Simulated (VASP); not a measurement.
Input of a VASP 6.6.1 run:

File POSCAR:

```
Ni
1.0
    0.0000000000      1.7302411340      1.7302411340
    1.7302411340      0.0000000000      1.7302411340
    1.7302411340      1.7302411340      0.0000000000
Ni
1
Direct
    0.0000000000      0.0000000000      0.0000000000
```

INCAR.step1

```
SYSTEM = Ni
ALGO = Normal
EDIFF = 1E-4
ENCUT = 520
GGA = PE
ISMEAR = 1
LASPH = .True.
LCHARG = .False.
LREAL = .False.
LWAVE = .True.
NBANDS = 11
NELM = 80
PREC = Accurate
SIGMA = 0.0173
```

File INCAR.step2:

```
SYSTEM = Ni
ALGO = Normal
EDIFF = 1E-7
ENCUT = 520
ISIF = 2
ISMEAR = 1
ISTART = 1
LASPH = .True.
LCHARG = .True.
LELF = .True.
LMIXTAU = .True.
LREAL = .False.
LVHAR = .True.
LWAVE = .False.
METAGGA = R2SCAN
NBANDS = 11
NELM = 80
PREC = Accurate
SIGMA = 0.0173
```

File KPOINTS:

```
k-points
0
Gamma
  9 9 9
  0 0 0
```

Potentials or basis: VASP PAW PBE potentials, release 64 (Ni).

Run with:

```bash
$ cat potpaw_PBE.64/Ni/POTCAR > POTCAR
$ cp INCAR.step1 INCAR
$ mpirun -np 1 vasp_std > vasp.out
$ cp INCAR.step2 INCAR
$ mpirun -np 1 vasp_std > vasp.out
```

Question: What does it give for the band gap on the k mesh?

Answer: Zero (band 5 reaches 9.81 eV, above the bottom of band 6 at 8.72 eV).

Question: Predict the pressure.

Answer: 0.6 GPa.

Caveat: the PAW data sets were made with another functional, which shifts forces and pressure a little; the run has no spin polarisation. Spin polarisation is off, so any magnetic state and its effect on volume and gap are missing.

Cost: the r2SCAN single point behind this took 10 s of wall time on one MPI rank of Intel Xeon 6975P-C (Granite Rapids). The host was shared, so the time is rough.
